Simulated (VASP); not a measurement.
Write the native input for VASP 6.6.1 that does the following.

- Task: single point
- Functional: PBE
- Dispersion: D3(BJ)
- Potentials or basis: VASP PAW PBE potentials, release 64 (B, P)
- Cutoff: 420 eV
- k mesh: 9 × 9 × 1
- Occupations: gaussian, width 0.05 eV
- Spin: no spin polarisation
- Dipole correction: yes
- Further INCAR settings: ALGO = Normal; EDIFF = 1e-06; NBANDS = 16; NELMDL = -8

The structure of BP lies in POSCAR:

```
BP
1.0
    3.2059829824      0.0000000000      0.0000000000
   -1.6029914912      2.7764627069      0.0000000000
    0.0000000000      0.0000000000     17.5000000000
B P
2 2
Direct
    0.3333333333      0.6666666667      0.2571428571
    0.7777777778      0.2222222222      0.4571428571
    0.6666666667      0.3333333333      0.2571428571
    1.1111111111     -0.1111111111      0.4571428571
```

This cell differs from its parent crystal: layers slid over each other.

One way to write it, as run:

INCAR

```
  PREC = Accurate
  ENCUT = 420
  EDIFF = 1E-6
  ISMEAR = 0
  SIGMA = 0.05
  LREAL = F
  LASPH = T
  NELM = 120
  ALGO = Normal
  ISIF = 2
  LWAVE = F
  LCHARG = F
  LDIPOL = T
  IDIPOL = 3
  DIPOL = 0.5 0.5 0.357
  GGA = PE
  IVDW = 12
  NBANDS = 16
  GGA_COMPAT = F
  NELMDL = -8
```

KPOINTS

```
Automatic mesh
0
Gamma
  9 9 1
```

Potentials or basis: VASP PAW PBE potentials, release 64 (B, P).

Run with:

```sh
$ cat potpaw_PBE.64/B/POTCAR potpaw_PBE.64/P/POTCAR > POTCAR
$ mpirun -np 1 vasp_std > vasp.out
```

It gave:

```
Largest force              : 0.061 eV/Å
Band gap on the k mesh     : 0.78 eV
Dispersion energy per atom : -0.182 eV
```

Caveat: the cell differs from its parent crystal (layers slid over each other); semilocal functionals underestimate gaps, and a narrow one can read as zero.

It took 56 s on 1 thread of Intel(R) Xeon(R) Processor (Emerald Rapids) (shared host), peak memory 0.26 GiB.
